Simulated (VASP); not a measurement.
# Be3Sb (P1) in VASP: single point with r2SCAN

Aim: the single point of Be3Sb with r2SCAN.

Everything below comes from runs of VASP 6.6.1. Logs are shortened: lines on timing, memory, paths and dates and some standing lists are left out, and cuts for length are marked.

## (1) The cell of the first run

The typed cell holds 8 atoms: a = 4.625 Å, b = 4.545 Å, c = 4.585 Å, α = 89.90°, β = 89.28°, γ = 89.41°.

## (2) Single point, r2SCAN

POSCAR

```
Be3Sb
1.0
    4.6253070000      0.0236470000      0.0288410000
    0.0236470000      4.5450110000      0.0037320000
    0.0288410000      0.0037320000      4.5853890000
Be Sb
6 2
Direct
    0.2738820000      0.0488990000      0.5441210000
    0.4806880000      0.7839510000      0.0599510000
    0.7588530000      0.0020310000      0.5357060000
    0.4780960000      0.2578650000      0.9901680000
    0.0058750000      0.5063360000      0.7435540000
    0.9831740000      0.4743860000      0.2682990000
    0.9490060000      0.9930400000      0.9788380000
    0.5075800000      0.4846480000      0.4813890000
```

INCAR.step1

```
SYSTEM = Be3Sb
PREC = Accurate ; ENCUT = 660
ISMEAR = -1 ; SIGMA = 0.1
LREAL = .False. ; LASPH = .True.
NELM = 120 ; NBANDS = 21
GGA = PE ; ALGO = Normal
EDIFF = 1E-5 ; LWAVE = .True.
LCHARG = .False. ; GGA_COMPAT = .False.
```

INCAR.step2

```
SYSTEM = Be3Sb
PREC = Accurate ; ENCUT = 660
EDIFF = 1E-6 ; ISMEAR = -1
SIGMA = 0.1 ; LREAL = .False.
LASPH = .True. ; NELM = 120
ALGO = Normal ; ISIF = 2
LWAVE = .False. ; LCHARG = .True.
METAGGA = R2SCAN ; LMIXTAU = .True.
LELF = .True. ; LVHAR = .True.
NBANDS = 21 ; ISTART = 1
GGA_COMPAT = .False.
```

KPOINTS

```
Automatic mesh
0
Gamma
  4 4 4
  0 0.5 0.5
```

Potentials or basis: VASP PAW PBE potentials, release 64 (Be, Sb).

The run is started by

```bash
cat potpaw_PBE.64/Be/POTCAR potpaw_PBE.64/Sb/POTCAR > POTCAR
cp INCAR.step1 INCAR
mpirun -np 1 vasp_std > vasp.out
cp INCAR.step2 INCAR
mpirun -np 1 vasp_std > vasp.out
```

OUTCAR:

```text
SYSTEM = Be3Sb
   PREC = Accurate
   ENCUT = 660
   EDIFF = 1E-6
   ISMEAR = -1
   LREAL = .False.
   LASPH = .True.
   NELM = 120
   ISIF = 2
   METAGGA = R2SCAN
   ISTART = 1

 ion  position               nearest neighbor table
   1  0.274  0.049  0.544-   3 2.25   8 2.28   7 2.50   8 2.79   7 3.02
   2  0.481  0.784  0.060-   4 2.18   8 2.37   7 2.40   7 2.66   8 2.98
   3  0.759  0.002  0.536-   7 2.22   1 2.25   8 2.49   8 2.65   7 2.69
   4  0.478  0.258  0.990-   2 2.18   7 2.48   8 2.48   8 2.55   7 2.74
   5  0.006  0.506  0.744-   6 2.19   7 2.47   7 2.58   8 2.60   8 2.62
   6  0.983  0.474  0.268-   5 2.19   8 2.40   7 2.57   8 2.63   7 2.71
   7  0.949  0.993  0.979-   3 2.22   2 2.40   5 2.47   4 2.48   1 2.50   6 2.57   5 2.58   2 2.66
                             3 2.69   6 2.71   4 2.74   1 3.02   8 3.78
   8  0.508  0.485  0.481-   1 2.28   2 2.37   6 2.40   4 2.48   3 2.49   4 2.55   5 2.60   5 2.62
                             6 2.63   3 2.65   1 2.79   2 2.98   7 3.78

  LATTYP: Found a triclinic cell.
 ALAT       =     6.5538509068
 B/A-ratio  =     0.6996621200
 C/A-ratio  =     0.6934967109
 COS(alpha) =     0.0016676776
 COS(beta)  =     0.0084502826
 COS(gamma) =     0.7085044260

  Lattice vectors:

 A1 = (  -4.6541480000,  -0.0273790000,  -4.6142300000)
 A2 = (  -0.0288410000,  -0.0037320000,  -4.5853890000)
 A3 = (  -0.0236470000,  -4.5450110000,  -0.0037320000)

Analysis of symmetry for initial positions (statically):
=====================================================================
 Subroutine PRICEL returns:
 Original cell was already a primitive cell.

 Routine SETGRP: Setting up the symmetry group for a
 triclinic supercell.

 Subroutine GETGRP returns: Found  1 space group operations
 (whereof  1 operations were pure point group operations)
 out of a pool of  2 trial point group operations.

The static configuration has the point symmetry C_1 .

Analysis of symmetry for dynamics (positions and initial velocities):
=====================================================================
 Subroutine PRICEL returns:
 Original cell was already a primitive cell.

 Routine SETGRP: Setting up the symmetry group for a
 triclinic supercell.

 Subroutine GETGRP returns: Found  1 space group operations
 (whereof  1 operations were pure point group operations)
 out of a pool of  2 trial point group operations.

The dynamic configuration has the point symmetry C_1 .

 Subroutine INISYM returns: Found  1 space group operations
 (whereof  1 operations are pure point group operations),
 and found     1 'primitive' translations

----------------------------------------------------------------------------------------

                                     Primitive cell

  volume of cell :      96.3880

  direct lattice vectors                    reciprocal lattice vectors
     4.625307000  0.023647000  0.028841000     0.216216085 -0.001123823 -0.001359033
     0.023647000  4.545011000  0.003732000    -0.001123823  0.220027458 -0.000172009
     0.028841000  0.003732000  4.585389000    -0.001359033 -0.000172009  0.218092694

  length of vectors
     4.625457364  4.545074048  4.585481219     0.216223277  0.220030395  0.218096996

  position of ions in fractional coordinates (direct lattice)
     0.273882000  0.048899000  0.544121000
     0.480688000  0.783951000  0.059951000
     0.758853000  0.002031000  0.535706000
     0.478096000  0.257865000  0.990168000
     0.005875000  0.506336000  0.743554000
     0.983174000  0.474386000  0.268299000
     0.949006000  0.993040000  0.978838000
     0.507580000  0.484648000  0.481389000

  ion indices of the primitive-cell ions
   primitive index   ion index
                 1           1
                 2           2
                 3           3
                 4           4
                 5           5
                 6           6
                 7           7
                 8           8

----------------------------------------------------------------------------------------

 KPOINTS: Automatic mesh

Automatic generation of k-mesh.
 Grid dimensions read from file:
 generate k-points for:    4    4    4

 Generating k-lattice:

  Cartesian coordinates                     Fractional coordinates (reciprocal lattice)
     0.054054021 -0.000280956 -0.000339758     0.250000000 -0.000000000  0.000000000
    -0.000280956  0.055006865 -0.000043002    -0.000000000  0.250000000  0.000000000
    -0.000339758 -0.000043002  0.054523173     0.000000000 -0.000000000  0.250000000

  Length of vectors
     0.054055819  0.055007599  0.054524249

  Shift w.r.t. Gamma in fractional coordinates (k-lattice)
     0.000000000  0.500000000  0.500000000

 Subroutine IBZKPT returns following result:
 ===========================================

 Found     32 irreducible k-points:

 Following reciprocal coordinates:
            Coordinates               Weight
 -0.000000  0.125000  0.125000      2.000000
  0.250000  0.125000  0.125000      2.000000
  0.500000  0.125000  0.125000      2.000000
 -0.250000  0.125000  0.125000      2.000000
 -0.000000  0.375000  0.125000      2.000000
  0.250000  0.375000  0.125000      2.000000
[... 16 lines left out ...]
  0.500000  0.375000  0.375000      2.000000
 -0.250000  0.375000  0.375000      2.000000
 [... further k-points ...]
   k-points           NKPTS =     32   k-points in BZ     NKDIM =     32   number of bands    NBANDS=     21
   number of dos      NEDOS =    301   number of ions     NIONS =      8
   total plane-waves  NPLWV =  64000
   dimension x,y,z NGX =    40 NGY =   40 NGZ =   40
   dimension x,y,z NGXF=    80 NGYF=   80 NGZF=   80
   ions per type =               6   2
   NGX,Y,Z   is equivalent  to a cutoff of  14.38, 14.63, 14.50 a.u.
   NGXF,Y,Z  is equivalent  to a cutoff of  28.75, 29.26, 29.00 a.u.
 SYSTEM =  Be3Sb
   PREC   = accura    normal or accurate (medium, high low for compatibility)
   ISTART =      1    job   : 0-new  1-cont  2-samecut
   ICHARG =      0    charge: 1-file 2-atom 10-const
   ISPIN  =      1    spin polarized calculation?
   LNONCOLLINEAR =      F non collinear calculations
   LSORBIT =      F    spin-orbit coupling
   LASPH  =      T    aspherical Exc in radial PAW
   ENCUT  =  660.0 eV  48.51 Ry    6.96 a.u.   9.69  9.52  9.61*2*pi/ulx,y,z
   NELM   =    120;   NELMIN=  2; NELMDL=  0     # of ELM steps
   EDIFF  = 0.1E-05   stopping-criterion for ELM
   LREAL  =      F    real-space projection
[... 7 lines left out ...]
   TEBEG  =    0.0;   TEEND  =   0.0 temperature during run
   PSTRESS=    0.0 pullay stress
   NELECT =      22.0000    total number of electrons
   NUPDOWN=      -1.0000    fix difference up-down
   EMIN   =  10.00;   EMAX   =-10.00  energy-range for DOS
   EFERMI =   0.00;   METHOD = LEGACY
   ISMEAR =    -1;   SIGMA  =   0.10  broadening in eV -4-tet -1-fermi 0-gaus
   EFERMI_NEDOS =   21; number of points for ismear=-14 and -15
   IALGO  =     38    algorithm
   IMIX   =      4    mixing-type and parameters
     AMIX     =   0.40;   BMIX     =  1.00
     AMIX_MAG =   1.60;   BMIX_MAG =  1.00
  volume/ion in A,a.u.               =      12.05        81.31
  Fermi-wavevector in a.u.,A,eV,Ry     =   1.000479  1.890632 13.618872  1.000959
  Thomas-Fermi vector in A             =   2.132838
   LORBIT       =      0    0 simple, 1 ext, 2 COOP (PROOUT), +10 PAW based schemes
   METAGGA = R2SCAN    functional components
   LHFCALC =     F    Hartree Fock is set to
   AEXX    =    0.0000 exact exchange contribution
   IVDW    =     0    specifies the selected vdW correction
   LEPSILON=     F    determine dielectric tensor
   LRPA    =     F    only Hartree local field effects (RPA)
 non-spin polarized calculation
  energy-cutoff  :      660.00
  volume of cell :       96.39
 maximum number of plane-waves:      3739
 NGX is ok and might be reduce to    40

 number of electron      22.0000000 magnetization

 Free energy of the ion-electron system (eV)
  ---------------------------------------------------
  ext. energy  EPLUGINS =         0.00000000
  ---------------------------------------------------
  free energy    TOTEN  =       -70.05608331 eV

  energy without entropy =      -69.97486255  energy(sigma->0) =      -70.01547293

 E-fermi :   9.2764     XC(G=0): -11.3650

 val. band max:        9.2715476260   @ k =  -0.0000   0.1250   0.1250
 cond. band min:       9.2889409509   @ k =  -0.0000   0.1250   0.3750
 fundamental gap:      0.0173933249
 Fermi energy:         9.2763911694

 k-point     1 :      -0.0000    0.1250    0.1250
  band No.  band energies     occupation
      1      -5.2967      2.00000
      2      -1.9339      2.00000
      3       1.2253      2.00000
      4       2.0845      2.00000
      5       2.5348      2.00000
      6       4.4341      2.00000
[... 13 lines left out ...]
     20      13.8605      0.00000
     21      14.3512      0.00000

 k-point     2 :       0.2500    0.1250    0.1250
  band No.  band energies     occupation
      1      -4.9464      2.00000
      2      -2.4043      2.00000
      3       0.9391      2.00000
      4       1.6625      2.00000
      5       3.5494      2.00000
      6       3.7480      2.00000
[... 13 lines left out ...]
     20      14.3114      0.00000
     21      15.0078      0.00000

 k-point     3 :       0.5000    0.1250    0.1250
  band No.  band energies     occupation
      1      -4.1832      2.00000
      2      -3.4546      2.00000
      3       1.2766      2.00000
      4       2.0436      2.00000
      5       2.5031      2.00000
      6       3.1695      2.00000
[... 13 lines left out ...]
     20      14.9441      0.00000
     21      15.4085      0.00000
[... 457 lines left out ...]
 k-point    23 :       0.5000    0.3750    0.3750
  band No.  band energies     occupation
      1      -3.1419      2.00000
      2      -2.8745      2.00000
      3       0.5351      2.00000
      4       0.7809      2.00000
      5       1.1772      2.00000
      6       1.8332      2.00000
[... 13 lines left out ...]
     20      14.6381      0.00000
     21      15.0682      0.00000

 k-point    24 :      -0.2500    0.3750    0.3750
  band No.  band energies     occupation
      1      -3.6040      2.00000
      2      -2.9423      2.00000
      3       0.2534      2.00000
      4       1.0411      2.00000
      5       1.4165      2.00000
      6       2.7146      2.00000
[... 13 lines left out ...]
     20      15.3319      0.00000
     21      15.7683      0.00000

 [... further k-points ...]

------------------------ aborting loop because EDIFF is reached ----------------------------------------

  FORCE on cell =-STRESS in cart. coord.  units (eV):
  Direction    XX          YY          ZZ          XY          YZ          ZX
  --------------------------------------------------------------------------------------
  -------------------------------------------------------------------------------------
  Total       12.0053146      7.0853162      8.2944515      2.0386999     -1.3479770      0.7540279
  in kB      199.5543938    117.7733383    137.8717925     33.8876185    -22.4063051     12.5335800
  external PRESSURE =     151.7331749 kB  Pullay stress =       0.0000000 kB

 VOLUME and BASIS-vectors are now :
 -----------------------------------------------------------------------------
  energy-cutoff  :      660.00
  volume of cell :       96.39
      direct lattice vectors                 reciprocal lattice vectors
     4.625307000  0.023647000  0.028841000     0.216216085 -0.001123823 -0.001359033
     0.023647000  4.545011000  0.003732000    -0.001123823  0.220027458 -0.000172009
     0.028841000  0.003732000  4.585389000    -0.001359033 -0.000172009  0.218092694

 POSITION                                       TOTAL-FORCE (eV/Angst)
 -----------------------------------------------------------------------------------
      1.28364      0.23075      2.50309        -0.686207     -1.134100     -0.388383
      2.24360      3.57466      0.29169        -0.960178     -0.263894     -0.774149
      3.52543      0.02917      2.47831        -0.203253     -0.310652     -1.869163
      2.24600      1.18700      4.55506        -0.766721      0.401100     -0.454556
      0.06059      2.30422      3.41154         0.247655     -0.454364      0.162328
      4.56644      2.18034      1.26038         0.741567     -0.046161     -0.572499
      4.44116      4.53947      4.51943         2.052925     -0.019005      2.755495
      2.37306      2.21653      2.22380        -0.425788      1.827075      1.140928
 -----------------------------------------------------------------------------------
    total drift:                                0.000057     -0.000041     -0.000097

  FREE ENERGIE OF THE ION-ELECTRON SYSTEM (eV)
  ---------------------------------------------------
  free  energy   TOTEN  =       -70.0560833072 eV

  energy  without entropy=      -69.9748625476  energy(sigma->0) =      -70.01547293
```

It took 6.9 min on 1 thread of Intel Xeon (Emerald Rapids), shared host; peak memory 0.3 GiB.

Results:

| Quantity | Value |
| --- | --- |
| Free energy | -70.0561 eV |
| Pressure | 15.2 GPa |
| Largest force | 3.436 eV/Å |
| Band gap on the k mesh | zero (bands 11 and 12 overlap by 3.00 eV) |

Forces in eV/Å, atoms in the order of the input:
```
Be  -0.686 -1.134 -0.388
Be  -0.960 -0.264 -0.774
Be  -0.203 -0.311 -1.869
Be  -0.767  0.401 -0.455
Be   0.248 -0.454  0.162
Be   0.742 -0.046 -0.572
Sb   2.053 -0.019  2.755
Sb  -0.426  1.827  1.141
```

Caveat: the stress differs along the axes, from 12 to 20 GPa; the PAW data sets were made with another functional, which shifts forces and pressure a little; spin-orbit coupling is left out, which moves the levels of the heavy elements.
